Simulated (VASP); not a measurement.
# MnV (Pm-3m) in VASP: a series of runs, part 2 of 2

VASP 6.6.1. Earlier steps stand in the parts before.

## (3) Vibrations by perturbation theory, LDA

This run uses another cell than the first one, of 10.88 Å³/atom.

Input file INCAR:

```
SYSTEM = MnV
  PREC = Accurate
  ENCUT = 520
  EDIFF = 1E-8
  ISMEAR = -1
  SIGMA = 0.15
  LREAL = .False.
  LASPH = .True.
  NELM = 100
  ALGO = Normal
  ISIF = 2
  LWAVE = .False.
  LCHARG = .False.
  IBRION = 8
  NSW = 1
```

Input file KPOINTS:

```
Automatic mesh
0
Gamma
  16 16 16
  0 0 0
```

Input file POSCAR:

```
MnV
1.0
    2.7918514865      0.0000000000      0.0000000000
    0.0000000000      2.7918514865      0.0000000000
    0.0000000000      0.0000000000      2.7918514865
Mn V
1 1
Direct
    0.0000000000      0.0000000000      0.0000000000
    0.5000000000      0.5000000000      0.5000000000
```

Potentials or basis: VASP PAW LDA potentials, release 64 (Mn_pv, V_sv).

The run is started by

```
$ cat potpaw_LDA.64/Mn_pv/POTCAR potpaw_LDA.64/V_sv/POTCAR > POTCAR
$ mpirun -np 1 vasp_std > vasp.out
```

OUTCAR:

```text
SYSTEM = MnV
   PREC = Accurate
   ENCUT = 520
   EDIFF = 1E-8
   ISMEAR = -1
   LREAL = .False.
   LASPH = .True.
   NELM = 100
   ISIF = 2
   IBRION = 8
   NSW = 1

 ion  position               nearest neighbor table
   1  0.000  0.000  0.000-   2 2.42   2 2.42   2 2.42   2 2.42   2 2.42   2 2.42   2 2.42   2 2.42

   2  0.500  0.500  0.500-   1 2.42   1 2.42   1 2.42   1 2.42   1 2.42   1 2.42   1 2.42   1 2.42

  LATTYP: Found a simple cubic cell.
 ALAT       =     2.7918514865

[... 737 lines left out ...]
               1X          1Y          1Z          2X          2Y          2Z
  1X    -7.187897    0.000000   -0.000000    7.187897   -0.000000    0.000000
  1Y     0.000000   -7.187897   -0.000000   -0.000000    7.187897    0.000000
  1Z     0.000000   -0.000000   -7.187897    0.000000    0.000000    7.187897
  2X     7.177460    0.000000   -0.000000   -7.177460   -0.000000    0.000000
  2Y     0.000000    7.177460    0.000000   -0.000000   -7.177460   -0.000000
  2Z     0.000000    0.000000    7.177460   -0.000000   -0.000000   -7.177460

 Eigenvectors and eigenvalues of the dynamical matrix
 ----------------------------------------------------

   1 f  =    8.149346 THz    51.203852 2PiTHz  271.832929 cm-1    33.702973 meV
             X         Y         Z           dx          dy          dz
      0.000000  0.000000  0.000000     0.605974    0.195759    0.275610
      1.395926  1.395926  1.395926    -0.628842   -0.203147   -0.286010
[... 21 lines left out ...]
   6 f/i=    0.002958 THz     0.018587 2PiTHz    0.098676 cm-1     0.012234 meV
             X         Y         Z           dx          dy          dz
      0.000000  0.000000  0.000000     0.015878   -0.117930   -0.710178
      1.395926  1.395926  1.395926     0.015301   -0.113641   -0.684353

--------------------------------------------------------------------------------------------------------

 ELASTIC MODULI CONTR FROM IONIC RELAXATION (kBar)
 Direction    XX          YY          ZZ          XY          YZ          ZX
 --------------------------------------------------------------------------------
 XX           0.0000      0.0000      0.0000      0.0000      0.0000      0.0000
 YY           0.0000      0.0000      0.0000      0.0000      0.0000      0.0000
 ZZ           0.0000      0.0000      0.0000      0.0000      0.0000      0.0000
 XY           0.0000      0.0000      0.0000      0.0000      0.0000      0.0000
 YZ           0.0000      0.0000      0.0000      0.0000      0.0000      0.0000
 ZX           0.0000      0.0000      0.0000      0.0000      0.0000      0.0000
 --------------------------------------------------------------------------------
```

OSZICAR:

```text
N       E                     dE             d eps       ncg     rms          rms(c)
DAV:   1     0.287329107650E+03    0.28733E+03   -0.16214E+04  5698   0.199E+03
DAV:   2    -0.133909011532E+02   -0.30072E+03   -0.29782E+03  5671   0.559E+02
DAV:   3    -0.236454546559E+02   -0.10255E+02   -0.10127E+02  6775   0.120E+02
DAV:   4    -0.238056696776E+02   -0.16022E+00   -0.15971E+00  6714   0.145E+01
[... 63 lines left out ...]
RMM:  21    -0.960332673387E+00    0.19943E-06   -0.25844E-07 33480   0.385E-04    0.624E-06
RMM:  22    -0.960332521081E+00    0.15231E-06   -0.14459E-07 32723   0.373E-04    0.428E-06
RMM:  23    -0.960332429351E+00    0.91730E-07   -0.21380E-07 29408   0.363E-04    0.391E-06
RMM:  24    -0.960332428493E+00    0.85846E-09   -0.20768E-07 24155   0.351E-04    0.458E-06
RMM:  25    -0.960332427280E+00    0.12126E-08   -0.19190E-07 15510   0.348E-04    0.388E-06
 Linear response finished
```

stdout:

```text
POSCAR found type information on POSCAR MnV
 POSCAR found :  2 types and       2 ions
 scaLAPACK will be used
 LDA part: xc-table for (Slater(with rela. corr.)+CA(PZ))
 , standard interpolation
 POSCAR, INCAR and KPOINTS ok, starting setup
 FFT: planning ... GRIDC
 FFT: planning ... GRID_SOFT
 FFT: planning ... GRID
 WAVECAR not read
 entering main loop
 Linear response reoptimize wavefunctions to high precision
 Linear response DOF=           2
 Linear response progress:
 first order change of Fermi-energy   0.32790E-02
 force on displaced ion       1 direction 1 :  -7.188  -0.000   0.000
 Linear response progress:
 first order change of Fermi-energy  -0.26272E-02
 force on displaced ion       2 direction 1 :  -7.177  -0.000   0.000
 Linear response finished
```

Run time: 7.6 min. Hardware: 1 thread of Intel Xeon 8259CL, shared host; peak memory 0.43 GiB.

Results:

- Highest phonon frequency at Γ: 272 cm⁻¹

Phonon frequencies in cm⁻¹ (negative: imaginary):
| q point | frequencies |
| --- | --- |
| (0.000, 0.000, 0.000) | 0 0 0 272 272 272 |

Caveat: the cell stands under pressure or tension, which shifts response properties; the run has no spin polarisation. Spin polarisation is off, so any magnetic state and its effect on volume and gap are missing.

## (4) Vibrations by perturbation theory, LDA

This run uses another cell than the first one, of 11.03 Å³/atom.

Input file INCAR:

```
  ALGO = Normal
  EDIFF = 1E-8
  ENCUT = 520
  GGA = CA
  IBRION = 8
  ISIF = 2
  ISMEAR = -1
  LASPH = True
  LCHARG = False
  LREAL = False
  LWAVE = False
  NELM = 60
  NSW = 1
  PREC = Accurate
  SIGMA = 0.15
```

Input file KPOINTS:

```
k-points
0
Gamma
  16 16 16
```

Input file POSCAR:

```
MnV
1.0
    2.8044622534      0.0000000000      0.0000000000
    0.0000000000      2.8044622534      0.0000000000
    0.0000000000      0.0000000000      2.8044622534
Mn V
1 1
Direct
    0.0000000000      0.0000000000      0.0000000000
    0.5000000000      0.5000000000      0.5000000000
```

Potentials or basis: VASP PAW LDA potentials, release 64 (Mn_pv, V_sv).

The run is started by

```
$ cat potpaw_LDA.64/Mn_pv/POTCAR potpaw_LDA.64/V_sv/POTCAR > POTCAR
$ mpirun -np 1 vasp_std > vasp.out
```

OUTCAR:

```text
EDIFF = 1E-8
   ENCUT = 520
   GGA = CA
   IBRION = 8
   ISIF = 2
   ISMEAR = -1
   LASPH = True
   LREAL = False
   NELM = 60
   NSW = 1
   PREC = Accurate

 ion  position               nearest neighbor table
   1  0.000  0.000  0.000-   2 2.43   2 2.43   2 2.43   2 2.43   2 2.43   2 2.43   2 2.43   2 2.43

   2  0.500  0.500  0.500-   1 2.43   1 2.43   1 2.43   1 2.43   1 2.43   1 2.43   1 2.43   1 2.43

  LATTYP: Found a simple cubic cell.
 ALAT       =     2.8044622534

  Lattice vectors:

 A1 = (   2.8044622534,   0.0000000000,   0.0000000000)
 A2 = (   0.0000000000,   2.8044622534,   0.0000000000)
 A3 = (   0.0000000000,   0.0000000000,   2.8044622534)

Analysis of symmetry for initial positions (statically):
=====================================================================
 Subroutine PRICEL returns:
 Original cell was already a primitive cell.

 Routine SETGRP: Setting up the symmetry group for a
 simple cubic supercell.

[... 707 lines left out ...]

 INTERNAL STRAIN TENSOR  FOR ION    2  DIRECTION 1   (eV/Angst):
 -----------------------------------------------------------------------------
    -0.05075 -0.00000  0.00000
    -0.00000  0.02570 -0.00000
     0.00000 -0.00000  0.02570

 INTERNAL STRAIN TENSOR FOR ION    2 for displacements in x,y,z  (eV/Angst):
          X           Y           Z          XY          YZ          ZX
  --------------------------------------------------------------------------------
  x     0.00000     0.00000     0.00000     0.00000     0.00000     0.00000
  y     0.00000     0.00000     0.00000     0.00000     0.00000     0.00000
  z     0.00000     0.00000     0.00000     0.00000     0.00000     0.00000

 SECOND DERIVATIVES (NOT SYMMETRIZED)
 ------------------------------------
               1X          1Y          1Z          2X          2Y          2Z
  1X    -6.820100   -0.000000    0.000000    6.820100    0.000000   -0.000000
  1Y    -0.000000   -6.820100    0.000000    0.000000    6.820100   -0.000000
  1Z    -0.000000   -0.000000   -6.820100    0.000000    0.000000    6.820100
  2X     6.768923    0.000000   -0.000000   -6.768923   -0.000000    0.000000
  2Y     0.000000    6.768923   -0.000000   -0.000000   -6.768923    0.000000
  2Z     0.000000    0.000000    6.768923   -0.000000   -0.000000   -6.768923

 Eigenvectors and eigenvalues of the dynamical matrix
 ----------------------------------------------------

   1 f  =    7.925643 THz    49.798283 2PiTHz  264.370990 cm-1    32.777810 meV
             X         Y         Z           dx          dy          dz
      0.000000  0.000000  0.000000    -0.694986    0.000000    0.000000
      1.402231  1.402231  1.402231     0.719023   -0.000000    0.000000
[... 21 lines left out ...]
   6 f/i=    0.014916 THz     0.093718 2PiTHz    0.497532 cm-1     0.061686 meV
             X         Y         Z           dx          dy          dz
      0.000000  0.000000  0.000000    -0.719023    0.000000   -0.000000
      1.402231  1.402231  1.402231    -0.694986   -0.000000    0.000000

--------------------------------------------------------------------------------------------------------

 ELASTIC MODULI CONTR FROM IONIC RELAXATION (kBar)
 Direction    XX          YY          ZZ          XY          YZ          ZX
 --------------------------------------------------------------------------------
 XX           0.0000      0.0000      0.0000      0.0000      0.0000      0.0000
 YY           0.0000      0.0000      0.0000      0.0000      0.0000      0.0000
 ZZ           0.0000      0.0000      0.0000      0.0000      0.0000      0.0000
 XY           0.0000      0.0000      0.0000      0.0000      0.0000      0.0000
 YZ           0.0000      0.0000      0.0000      0.0000      0.0000      0.0000
 ZX           0.0000      0.0000      0.0000      0.0000      0.0000      0.0000
 --------------------------------------------------------------------------------
```

OSZICAR:

```text
N       E                     dE             d eps       ncg     rms          rms(c)
DAV:   1     0.285817957885E+03    0.28582E+03   -0.16170E+04  5746   0.198E+03
DAV:   2    -0.129818523946E+02   -0.29880E+03   -0.29576E+03  5673   0.557E+02
DAV:   3    -0.236764657864E+02   -0.10695E+02   -0.10499E+02  6588   0.121E+02
DAV:   4    -0.238595141886E+02   -0.18305E+00   -0.18236E+00  6721   0.152E+01
[... 62 lines left out ...]
RMM:  15    -0.961369474848E+00   -0.22126E-07    0.18969E-07 28133   0.418E-04    0.992E-06
RMM:  16    -0.961369496271E+00   -0.21423E-07    0.11504E-07 24285   0.353E-04    0.130E-05
RMM:  17    -0.961369474718E+00    0.21553E-07    0.16884E-07 22418   0.310E-04    0.146E-05
RMM:  18    -0.961369440180E+00    0.34538E-07    0.92654E-08 24262   0.280E-04    0.151E-05
RMM:  19    -0.961369331206E+00    0.10897E-06    0.16395E-07 28960   0.265E-04    0.127E-05
 Linear response finished
```

Run time: 7.4 min. Hardware: 1 thread of Intel Xeon 8259CL, shared host; peak memory 0.43 GiB.

What came out:

| Quantity | Value |
| --- | --- |
| Highest phonon frequency at Γ | 264 cm⁻¹ |

Phonon frequencies in cm⁻¹ (negative: imaginary):
```
              q point        frequencies
(0.000, 0.000, 0.000)  0 0 0 264 264 264
```

Caveat: the cell stands under pressure or tension, which shifts response properties; the run has no spin polarisation. Spin polarisation is off, so any magnetic state and its effect on volume and gap are missing.
